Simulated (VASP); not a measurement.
Runs of VASP 6.6.1 on Li3SiN2. The structure is that of space group P4/mmm (No. 123), or close to it. The cells are those of the table. The cell was generated, and may not be a known phase.

| task | spin | cell | k mesh | cutoff (eV) | gap on the mesh (eV) | pressure (GPa) | moment (μB) | relaxed volume (Å³/atom) |
| --- | --- | --- | --- | --- | --- | --- | --- | --- |
| relaxation of cell and atoms | off | relaxed from a = 4.256, b = 4.256, c = 3.539 Å, 6 atoms | 4 × 4 × 6 | 600 | none | -0.3 | - | (a) |
| single point | off | a = 4.242, b = 4.242, c = 3.555 Å, 6 atoms | 4 × 4 × 6 | 520 | none | - | - | - |
| relaxation of cell and atoms | off | relaxed from a = 4.242, b = 4.242, c = 3.555 Å, 6 atoms | 10 × 10 × 10 | 600 | none | -0.1 | - | (b) |
| single point | off | a = 4.256, b = 4.256, c = 3.539 Å, 6 atoms | 4 × 4 × 4 | 520 | none | - | - | - |
| relaxation of cell and atoms | off | relaxed from a = 4.215, b = 4.215, c = 4.703 Å, 6 atoms | 4 × 4 × 4 | 600 | none | -0.1 | - | 10.53 |
| single point | collinear, ferromagnetic start | a = 4.242, b = 4.242, c = 3.555 Å, 6 atoms | 4 × 4 × 6 | 520 | none | - | 0.06 | - |
| single point | collinear, ferromagnetic start | a = 4.215, b = 4.215, c = 4.703 Å, 6 atoms | 4 × 4 × 4 | 520 | none | - | 0.00 | - |
| single point | off | a = 4.247, b = 4.247, c = 3.550 Å, 6 atoms | 10 × 10 × 10 | 520 | none | - | - | - |

Alike in all rows: level PBE; potentials or basis VASP PAW PBE potentials, release 64 (Li_sv, Si, N); smearing gaussian 0.1 eV.

Problem. Fill in the values left out.

Solution. (a) 10.71; (b) 10.64.

Caveats: some runs use coarse meshes; the cutoff is under 1.25 times the usual one of these potentials, so pressure, stress and relaxed cells hold a basis-set (Pulay) error; an odd number of electrons without spin polarisation forces a metal (at least some runs); a magnetic or distorted state may lie lower (at least some runs); the volume moved by over 15 % at a fixed basis, so the end points are rough (at least some runs).

A gap of «none» marks levels without a gap at the run's occupations.

Wall-clock times with 6 atoms in the input: PBE single point (5 runs), 8.9 to 45 s each; PBE cell relaxation (3 runs), 18 to 75 s each. They ran on one MPI rank of Intel Xeon Platinum 8559C (Emerald Rapids). Launch command: `mpirun -np 1 vasp_std > vasp.out`. This isn't a like-for-like benchmark. The hosts were shared, so the times are rough.
